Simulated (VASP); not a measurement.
# Zr6GeRu (P1) in VASP: single point with PBE

Aim: the single point of Zr6GeRu with PBE.

Program: VASP 6.6.1. These are calculated values, not measurements. Logs are shortened: lines on timing, memory, paths and dates and some standing lists are left out, and cuts for length are marked.

### Step 1. The cell of the first run

The typed cell holds 8 atoms: a = 5.488 Å, b = 5.488 Å, c = 5.481 Å, α = 86.43°, β = 93.28°, γ = 86.87°.

### Step 2. Single point, PBE

The input, INCAR:

```
SYSTEM = Zr6GeRu
PREC = Accurate
ENCUT = 620
EDIFF = 1E-6
ISMEAR = 0
SIGMA = 0.2
LREAL = .FALSE.
LASPH = .TRUE.
NELM = 300
ALGO = All
ISIF = 2
LWAVE = .FALSE.
LCHARG = .FALSE.
GGA = PE
NBANDS = 60
GGA_COMPAT = .FALSE.
ISEARCH = 1
KPAR = 4
```

The input, KPOINTS:

```
regular mesh
0
G
  4 4 4
  0 0 0
```

The input, POSCAR:

```
Zr6GeRu
1.0
    5.4835111040      0.1561371080     -0.1626499550
    0.1485550769      5.4829632569      0.1719504413
   -0.1565812096      0.1738408811      5.4755512090
Zr Ge Ru
6 1 1
Direct
    0.0079426025      0.4630733192      0.7573779159
    0.5343082101      0.2431119561      0.0071072089
    0.7572187498     -0.0086064042      0.5359445138
   -0.0079226208      0.5370521787      0.2424564719
    0.4656255733      0.7569335717     -0.0070389552
    0.2427253307      0.0085763972      0.4639962153
    0.5000980684      0.4998206832      0.5001804604
    0.0000040861      0.0000382983     -0.0000238309
```

Potentials or basis: VASP PAW PBE potentials, release 64 (Zr_sv, Ge_d, Ru_pv).

The run is started by

```
$ cat potpaw_PBE.64/Zr_sv/POTCAR potpaw_PBE.64/Ge_d/POTCAR potpaw_PBE.64/Ru_pv/POTCAR > POTCAR
$ mpirun -np 4 vasp_std > vasp.out
```

OUTCAR:

```text
SYSTEM = Zr6GeRu
   PREC = Accurate
   ENCUT = 620
   EDIFF = 1E-6
   ISMEAR = 0
   LREAL = .FALSE.
   LASPH = .TRUE.
   NELM = 300
   ISIF = 2
   GGA = PE

 ion  position               nearest neighbor table
   1  0.008  0.463  0.757-   4 2.72   8 2.80   4 2.82   7 3.04   7 3.13   2 3.26   2 3.26   3 3.26
                             3 3.27   6 3.29   5 3.30   8 3.31   6 3.64   5 3.65
   2  0.534  0.243  0.007-   5 2.72   5 2.82   8 2.82   7 3.03   7 3.13   1 3.26   1 3.26   3 3.27
                             3 3.27   6 3.28   8 3.29   4 3.30   6 3.64   4 3.65
   3  0.757  0.991  0.536-   6 2.72   8 2.81   6 2.82   7 3.05   7 3.12   1 3.26   2 3.27   1 3.27
                             2 3.27   5 3.28   8 3.29   4 3.29   5 3.64   4 3.64
   4  0.992  0.537  0.242-   1 2.72   8 2.80   1 2.82   7 3.04   7 3.13   5 3.26   5 3.26   6 3.26
                             6 3.27   3 3.29   2 3.30   8 3.31   3 3.64   2 3.65
   5  0.466  0.757  0.993-   2 2.72   2 2.82   8 2.82   7 3.03   7 3.13   4 3.26   4 3.26   6 3.27
                             6 3.27   3 3.28   8 3.29   1 3.30   3 3.64   1 3.65
   6  0.243  0.009  0.464-   3 2.72   8 2.81   3 2.82   7 3.05   7 3.12   4 3.26   5 3.27   4 3.27
                             5 3.27   2 3.28   8 3.29   1 3.29   2 3.64   1 3.64
   7  0.500  0.500  0.500-   2 3.03   5 3.03   1 3.04   4 3.04   3 3.05   6 3.05   6 3.12   3 3.12
                             1 3.13   4 3.13   5 3.13   2 3.13
   8  0.000  0.000  1.000-   4 2.80   1 2.80   6 2.81   3 2.81   5 2.82   2 2.82   2 3.29   5 3.29
                             6 3.29   3 3.29   4 3.31   1 3.31

  LATTYP: Found a triclinic cell.
 ALAT       =     5.4805473604
 B/A-ratio  =     1.4551425316
 C/A-ratio  =     3.0038345499
 COS(alpha) =     0.0004725368
 COS(beta)  =     0.6483844865
 COS(gamma) =     0.7266180089

  Lattice vectors:

 A1 = (   0.1565812096,  -0.1738408811,  -5.4755512090)
 A2 = (   5.6400923136,  -0.0177037731,  -5.6382011640)
 A3 = ( -10.8024148657,  -6.1429192351, -10.7977529493)

Analysis of symmetry for initial positions (statically):
=====================================================================
 Subroutine PRICEL returns:
 Original cell was already a primitive cell.

 Routine SETGRP: Setting up the symmetry group for a
 triclinic supercell.

 Subroutine GETGRP returns: Found  1 space group operations
 (whereof  1 operations were pure point group operations)
 out of a pool of  2 trial point group operations.

The static configuration has the point symmetry C_1 .

Analysis of symmetry for dynamics (positions and initial velocities):
=====================================================================
 Subroutine PRICEL returns:
 Original cell was already a primitive cell.

 Routine SETGRP: Setting up the symmetry group for a
 triclinic supercell.

 Subroutine GETGRP returns: Found  1 space group operations
 (whereof  1 operations were pure point group operations)
 out of a pool of  2 trial point group operations.

The dynamic configuration has the point symmetry C_1 .

 Subroutine INISYM returns: Found  1 space group operations
 (whereof  1 operations are pure point group operations),
 and found     1 'primitive' translations

----------------------------------------------------------------------------------------

                                     Primitive cell

  volume of cell :     164.1884

  direct lattice vectors                    reciprocal lattice vectors
     5.483511104  0.156137108 -0.162649955     0.182670407 -0.005118177  0.005386216
     0.148555077  5.482963257  0.171950441    -0.005379260  0.182715622 -0.005954786
    -0.156581210  0.173840881  5.475551209     0.005595108 -0.005889910  0.182977011

  length of vectors
     5.488144298  5.487669965  5.480547360     0.182821456  0.182891757  0.183157263

  position of ions in fractional coordinates (direct lattice)
     0.007942603  0.463073319  0.757377916
     0.534308210  0.243111956  0.007107209
     0.757218750  0.991393596  0.535944514
     0.992077379  0.537052179  0.242456472
     0.465625573  0.756933572  0.992961045
     0.242725331  0.008576397  0.463996215
     0.500098068  0.499820683  0.500180460
     0.000004086  0.000038298  0.999976169

  ion indices of the primitive-cell ions
   primitive index   ion index
                 1           1
                 2           2
                 3           3
                 4           4
                 5           5
                 6           6
                 7           7
                 8           8

----------------------------------------------------------------------------------------

 KPOINTS: regular mesh

Automatic generation of k-mesh.
 Grid dimensions read from file:
 generate k-points for:    4    4    4

 Generating k-lattice:

  Cartesian coordinates                     Fractional coordinates (reciprocal lattice)
     0.045667602 -0.001279544  0.001346554     0.250000000 -0.000000000 -0.000000000
    -0.001344815  0.045678906 -0.001488697     0.000000000  0.250000000  0.000000000
     0.001398777 -0.001472477  0.045744253     0.000000000  0.000000000  0.250000000

  Length of vectors
     0.045705364  0.045722939  0.045789316

  Shift w.r.t. Gamma in fractional coordinates (k-lattice)
     0.000000000  0.000000000  0.000000000

 Subroutine IBZKPT returns following result:
 ===========================================

 Found     36 irreducible k-points:

 Following reciprocal coordinates:
            Coordinates               Weight
  0.000000  0.000000  0.000000      1.000000
  0.250000 -0.000000 -0.000000      2.000000
  0.500000 -0.000000 -0.000000      1.000000
 -0.000000  0.250000  0.000000      2.000000
  0.250000  0.250000 -0.000000      2.000000
  0.500000  0.250000 -0.000000      2.000000
[... 16 lines left out ...]
 -0.000000 -0.250000  0.250000      2.000000
  0.250000 -0.250000  0.250000      2.000000
 [... further k-points ...]
   k-points           NKPTS =     36   k-points in BZ     NKDIM =     36   number of bands    NBANDS=     60
   number of dos      NEDOS =    301   number of ions     NIONS =      8
   total plane-waves  NPLWV = 110592
   dimension x,y,z NGX =    48 NGY =   48 NGZ =   48
   dimension x,y,z NGXF=    96 NGYF=   96 NGZF=   96
   ions per type =               6   1   1
   NGX,Y,Z   is equivalent  to a cutoff of  14.54, 14.54, 14.56 a.u.
   NGXF,Y,Z  is equivalent  to a cutoff of  29.08, 29.08, 29.12 a.u.
 SYSTEM =  Zr6GeRu
   PREC   = accura    normal or accurate (medium, high low for compatibility)
   ISTART =      0    job   : 0-new  1-cont  2-samecut
   ICHARG =      2    charge: 1-file 2-atom 10-const
   ISPIN  =      1    spin polarized calculation?
   LNONCOLLINEAR =      F non collinear calculations
   LSORBIT =      F    spin-orbit coupling
   LASPH  =      T    aspherical Exc in radial PAW
   ENCUT  =  620.0 eV  45.57 Ry    6.75 a.u.  11.14 11.14 11.13*2*pi/ulx,y,z
   NELM   =    300;   NELMIN=  2; NELMDL= -5     # of ELM steps
   EDIFF  = 0.1E-05   stopping-criterion for ELM
   LREAL  =      F    real-space projection
   EDIFFG = 0.1E-04   stopping-criterion for IOM
   NSW    =      0    number of steps for IOM
   IBRION =     -1    ionic relax: 0-MD 1-quasi-New 2-CG
   NFREE  =      0    steps in history (QN), initial steepest desc. (CG)
   ISIF   =      2    stress and relaxation
   ISYM   =      2    0-nonsym 1-usesym 2-fastsym
   POTIM  = 0.5000    time-step for ionic-motion
   TEBEG  =    0.0;   TEEND  =   0.0 temperature during run
   PSTRESS=    0.0 pullay stress
   NELECT =     100.0000    total number of electrons
   NUPDOWN=      -1.0000    fix difference up-down
   EMIN   =  10.00;   EMAX   =-10.00  energy-range for DOS
   EFERMI =   0.00;   METHOD = LEGACY
   ISMEAR =     0;   SIGMA  =   0.20  broadening in eV -4-tet -1-fermi 0-gaus
   EFERMI_NEDOS =   21; number of points for ismear=-14 and -15
   IALGO  =     58    algorithm
   IMIX   =      4    mixing-type and parameters
     AMIX     =   0.40;   BMIX     =  1.00
     AMIX_MAG =   1.60;   BMIX_MAG =  1.00
  volume/ion in A,a.u.               =      20.52       138.50
  Fermi-wavevector in a.u.,A,eV,Ry     =   1.387695  2.622363 26.200707  1.925698
  Thomas-Fermi vector in A             =   2.511892
   LORBIT       =      0    0 simple, 1 ext, 2 COOP (PROOUT), +10 PAW based schemes
   GGA     = PE    functional components
   LHFCALC =     F    Hartree Fock is set to
   AEXX    =    0.0000 exact exchange contribution
   IVDW    =     0    specifies the selected vdW correction
   LEPSILON=     F    determine dielectric tensor
   LRPA    =     F    only Hartree local field effects (RPA)
 non-spin polarized calculation
 Gauss-broadening in eV      SIGMA  =   0.20
  energy-cutoff  :      620.00
  volume of cell :      164.19
 maximum number of plane-waves:      5784
 NGX is ok and might be reduce to    48

 number of electron     100.0000011 magnetization

 Free energy of the ion-electron system (eV)
  ---------------------------------------------------
  ext. energy  EPLUGINS =         0.00000000
  ---------------------------------------------------
  free energy    TOTEN  =       -67.21123442 eV

  energy without entropy =      -67.00600025  energy(sigma->0) =      -67.10861733

 E-fermi :   9.3232     XC(G=0): -11.5587

 val. band max:        9.3106550583   @ k =   0.2500   0.5000   0.5000
 cond. band min:       9.3252018087   @ k =   0.5000   0.5000  -0.0000
 fundamental gap:      0.0145467504
 Fermi energy:         9.3231555463

 k-point     1 :       0.0000    0.0000    0.0000
  band No.  band energies     occupation
      1     -39.2425      2.00000
      2     -39.1561      2.00000
      3     -39.1506      2.00000
      4     -38.9641      2.00000
      5     -38.9420      2.00000
      6     -38.9344      2.00000
[... 52 lines left out ...]
     59      12.5529      0.00000
     60      12.6677      0.00000

 k-point     2 :       0.2500   -0.0000   -0.0000
  band No.  band energies     occupation
      1     -39.2241      2.00000
      2     -39.1617      2.00000
      3     -39.1336      2.00000
      4     -38.9878      2.00000
      5     -38.9478      2.00000
      6     -38.9366      2.00000
[... 1383 lines left out ...]
      4     -38.9855      2.00000
      5     -38.9788      2.00000
      6     -38.9731      2.00000
[... 52 lines left out ...]
     59      11.9685      0.00000
     60      12.2849      0.00000

 [... further k-points ...]

------------------------ aborting loop because EDIFF is reached ----------------------------------------

  FORCE on cell =-STRESS in cart. coord.  units (eV):
  Direction    XX          YY          ZZ          XY          YZ          ZX
  --------------------------------------------------------------------------------------
  -------------------------------------------------------------------------------------
  Total        0.0589744     -0.0866738      0.0848833      0.0835509     -0.0868011     -0.0597902
  in kB        0.5754819     -0.8457775      0.8283051      0.8153034     -0.8470197     -0.5834431
  external PRESSURE =       0.1860032 kB  Pullay stress =       0.0000000 kB

 VOLUME and BASIS-vectors are now :
 -----------------------------------------------------------------------------
  energy-cutoff  :      620.00
  volume of cell :      164.19
      direct lattice vectors                 reciprocal lattice vectors
     5.483511104  0.156137108 -0.162649955     0.182670407 -0.005118177  0.005386216
     0.148555077  5.482963257  0.171950441    -0.005379260  0.182715622 -0.005954786
    -0.156581210  0.173840881  5.475551209     0.005595108 -0.005889910  0.182977011

 POSITION                                       TOTAL-FORCE (eV/Angst)
 -----------------------------------------------------------------------------------
     -0.00625      2.67192      4.22540         0.008664      0.010614      0.004088
      2.96489      1.41763     -0.00619         0.004785     -0.010831      0.014701
      4.21558      5.64717      2.98190         0.008384     -0.006680     -0.007957
      5.48189      3.14169      1.25857        -0.008241     -0.014253     -0.001120
      2.51023      4.39556      5.49143        -0.002704      0.010671     -0.015547
      1.25961      0.16558      2.50263        -0.008220      0.006483      0.010157
      2.73823      2.90553      2.74337        -0.002935      0.004693     -0.004826
     -0.15655      0.17405      5.47543         0.000267     -0.000697      0.000504
 -----------------------------------------------------------------------------------
    total drift:                                0.000585     -0.000327      0.000575

  FREE ENERGIE OF THE ION-ELECTRON SYSTEM (eV)
  ---------------------------------------------------
  free  energy   TOTEN  =       -67.2112344174 eV

  energy  without entropy=      -67.0060030831  energy(sigma->0) =      -67.10861875
```

It took 2.9 min on 4 MPI ranks of Intel Xeon 6975P-C (Granite Rapids), shared host; peak memory 0.96 GiB.

What came out:

```
Free energy            : -67.2112 eV
Pressure               : 0.0 GPa
Largest force          : 0.019 eV/Å
Band gap on the k mesh : zero (bands 50 and 51 overlap by 0.51 eV)
```

Forces on the atoms (eV/Å):
```
Zr   0.009  0.011  0.004
Zr   0.005 -0.011  0.015
Zr   0.008 -0.007 -0.008
Zr  -0.008 -0.014 -0.001
Zr  -0.003  0.011 -0.016
Zr  -0.008  0.006  0.010
Ge  -0.003  0.005 -0.005
Ru   0.000 -0.001  0.001
```

Levels at points of the mesh, in eV from the Fermi level:
| k point | band 48 | band 49 | band 50 | band 51 | band 52 | band 53 |
| --- | --- | --- | --- | --- | --- | --- |
| (0.00, 0.00, 0.00) | -0.78 | -0.75 | -0.74 | -0.46 | 0.16 | 0.86 |
| (0.50, 0.00, 0.00) | -0.61 | -0.56 | -0.33 | 0.09 | 0.41 | 0.59 |
| (0.00, 0.50, 0.00) | -0.61 | -0.55 | -0.30 | 0.08 | 0.41 | 0.61 |
| (0.50, 0.50, 0.00) | -0.56 | -0.11 | 0.00 | 0.11 | 0.42 | 0.64 |
| (0.00, 0.00, 0.50) | -0.63 | -0.54 | -0.31 | 0.08 | 0.41 | 0.61 |
| (0.50, 0.00, 0.50) | -0.59 | -0.13 | 0.02 | 0.12 | 0.40 | 0.65 |
| (0.00, 0.50, 0.50) | -0.57 | -0.13 | 0.04 | 0.10 | 0.41 | 0.65 |
| (0.50, 0.50, 0.50) | -0.51 | -0.25 | 0.02 | 0.07 | 0.93 | 0.93 |
